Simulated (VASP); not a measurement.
BaF2: single point with PBEsol

Crystal: BaF2.

```
Ba F
1.0
     0.00000    3.06889    3.06889
     3.06889    0.00000    3.06889
     3.06889    3.06889    0.00000
Ba F
1 2
Direct
  0.00000 0.00000 0.00000
  0.25000 0.25000 0.25000
  0.75000 0.75000 0.75000
```

| Property | Result |
| --- | --- |
| Program | VASP 6.6.1 |
| Task | single point |
| Functional | PBEsol |
| Potentials or basis | VASP PAW PBE potentials, release 64 (Ba_sv, F) |
| Cutoff | 600 eV |
| k mesh | 12 × 12 × 12 |
| Occupations | fermi-dirac, width 0.1 eV |
| Spin | no spin polarisation |

The pressure is 1.2 GPa. The band gap on the k mesh is 6.75 eV (least direct gap 6.85 eV).

Levels at points of the mesh, in eV from the valence-band top:
| k point | band 10 | band 11 | band 12 | band 13 | band 14 | band 15 |
| --- | --- | --- | --- | --- | --- | --- |
| (0.00, 0.00, 0.00) | -0.10 | -0.10 | -0.10 | 6.75 | 9.21 | 9.21 |
| (0.50, 0.00, 0.00) | -0.36 | -0.17 | -0.17 | 9.18 | 9.23 | 9.23 |
| (0.50, 0.50, 0.00) | -0.32 | -0.32 | -0.17 | 7.22 | 9.05 | 10.81 |

It took 29 s on 1 thread of Intel(R) Xeon(R) 6975P-C (Granite Rapids), on a shared host, peak memory 0.25 GiB.

Caveat: the PAW data sets were made with another functional, which shifts forces and pressure a little; spin-orbit coupling is left out, which moves the levels of the heavy elements. A k mesh can miss the band edges.
